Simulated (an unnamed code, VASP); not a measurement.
Two plane-wave programs on Ca

```
Ca
1.0
     2.03404   -3.33879    0.00000
     2.03404    3.33879    0.00000
     0.00000    0.00000    6.86555
Ca
2
Direct
  0.84442 0.15558 0.25000
  0.15558 0.84442 0.75000
```

Alike in both runs: task single point; functional PBE; k mesh 12 × 12 × 8; occupations gaussian, width 0.1 eV; no spin polarisation.

```csv
,VASP,unnamed code
version,VASP 6.6.1,unnamed code
potentials or method,"VASP PAW PBE potentials, release 64 (Ca_sv)","scalar-relativistic, plane waves, PAW"
plane-wave cutoff (eV),520,420
valence electrons in the cell,20,20
```

|  | VASP | unnamed code | unnamed code less VASP |
| --- | --- | --- | --- |
| gap on the k mesh at the Fermi level (eV) | none | none | - |
| pressure (GPa) | -1.4 | -1.4 | 0.00 |
| traceless stress, the component that is largest in VASP (GPa) | 1.15 | 1.15 | -0.002 |
| rms of the force components (eV/Å) | 0.048 | 0.048 | 0.0000 |

Atom by atom the forces differ by 0.000 eV/Å (rms over components). A gap of «none» marks a metal or a gap that the smearing closes. With one functional, cell and mesh, what is left measures potentials, basis and numerics.
